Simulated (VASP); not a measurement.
Here is a VASP 6.6.1 calculation.

File INCAR:

```
PREC = Accurate
ENCUT = 520
EDIFF = 1E-6
ISMEAR = 0
SIGMA = 0.05
LREAL = Auto
LASPH = True
NELM = 120
ALGO = Normal
ISIF = 2
LWAVE = False
LCHARG = False
GGA = PE
NBANDS = 92
GGA_COMPAT = False
NELMDL = -8
```

File KPOINTS:

```
Automatic mesh
0
Gamma
  1 1 1
```

File POSCAR:

```
B16CN16O
1.0
   10.0400000000      0.0000000000      0.0000000000
   -5.0200000000      8.6948950000      0.0000000000
    0.0000000000      0.0000000000     11.0000000000
B N C O
16 16 1 1
Direct
    0.0000164622      0.0003550359      0.0805898182
    0.0000080729      0.2503894527      0.0807917273
    0.0000016869      0.5003816607      0.0806932727
    0.0000133896      0.7503413210      0.0805256364
    0.2500079969      0.0003468702      0.0806400000
    0.2500082182      0.2503678308      0.0807126364
    0.2499845398      0.5003702747      0.0807793636
    0.2499859524      0.7503599526      0.0807270000
    0.5000005724      0.0003668819      0.0807940909
    0.5000188703      0.2503640354      0.0806938182
    0.5000169634      0.5003584287      0.0806119091
    0.4999773179      0.7503604126      0.0808077273
    0.7500120704      0.0003920691      0.0808133636
    0.7500134646      0.2503837022      0.0807730909
    0.7500303802      0.5003721149      0.0805623636
    0.7500415540      0.7503313151      0.0805716364
    0.1666776904      0.0836998032      0.0806614545
    0.1666730122      0.3337004070      0.0807736364
    0.1666728274      0.5837004357      0.0807252727
    0.1666765466      0.8337014996      0.0805507273
    0.4166763607      0.0836985381      0.0807202727
    0.4166729608      0.3336959216      0.0806734545
    0.4166751183      0.5837004357      0.0808002727
    0.4166747722      0.8336995444      0.0808132727
    0.6666740965      0.0836981930      0.0808370909
    0.6666742567      0.3336989118      0.0806823636
    0.6666674343      0.5836920400      0.0804026364
    0.6666817226      0.8336925288      0.0809152727
    0.9166733110      0.0836976180      0.0808054545
    0.9166730852      0.3337007520      0.0807710909
    0.9166714586      0.5836971004      0.0804622727
    0.9166857419      0.8337049499      0.0803773636
    0.8037605436      0.7606348323      0.4154008182
    0.7438195106      0.8115149177      0.4698128182
```

Potentials or basis: VASP PAW PBE potentials, release 64 (B, N, C, O).

Launch:

```console
$ cat potpaw_PBE.64/B/POTCAR potpaw_PBE.64/N/POTCAR potpaw_PBE.64/C/POTCAR potpaw_PBE.64/O/POTCAR > POTCAR
$ mpirun -np 1 vasp_gam > vasp.out
```

Predict the largest force.

0.946 eV/Å.

Estimate the band gap on the k mesh.

4.60 eV.

Forces on the atoms (eV/Å):
```
B    0.002 -0.009 -0.002
B    0.000 -0.003  0.001
B   -0.007  0.002 -0.001
B   -0.008 -0.003  0.010
B   -0.001 -0.003  0.002
B    0.001 -0.004  0.000
B    0.003  0.000  0.001
B    0.001  0.002 -0.002
B    0.003 -0.002  0.001
B    0.002 -0.001  0.000
B   -0.001  0.001 -0.002
B    0.004  0.001  0.004
B    0.000 -0.005  0.002
B    0.001 -0.002  0.001
B    0.007  0.004  0.005
B    0.003  0.006 -0.009
N    0.000  0.004 -0.001
N    0.000  0.001  0.000
N    0.001  0.000  0.001
N    0.003  0.001  0.001
N    0.000  0.001  0.000
N   -0.001  0.001  0.000
N   -0.001 -0.002 -0.001
N   -0.002  0.000 -0.001
N   -0.001  0.002 -0.002
N   -0.002  0.000 -0.001
N   -0.003 -0.001  0.005
N    0.001  0.000  0.002
N    0.000  0.004  0.001
N    0.001  0.000  0.000
N    0.003 -0.001 -0.006
N   -0.003  0.005 -0.009
C    0.710 -0.374 -0.494
O   -0.716  0.372  0.495
```

Caveat: the k points lie up to 0.72 Å⁻¹ apart; there is no dipole correction, which matters where the two faces differ.

Time and hardware: the PBE single point behind this (34 atoms in its input) took 5.6 min (wall time) on one MPI rank of Intel Xeon (Emerald Rapids). The host was shared with other jobs.
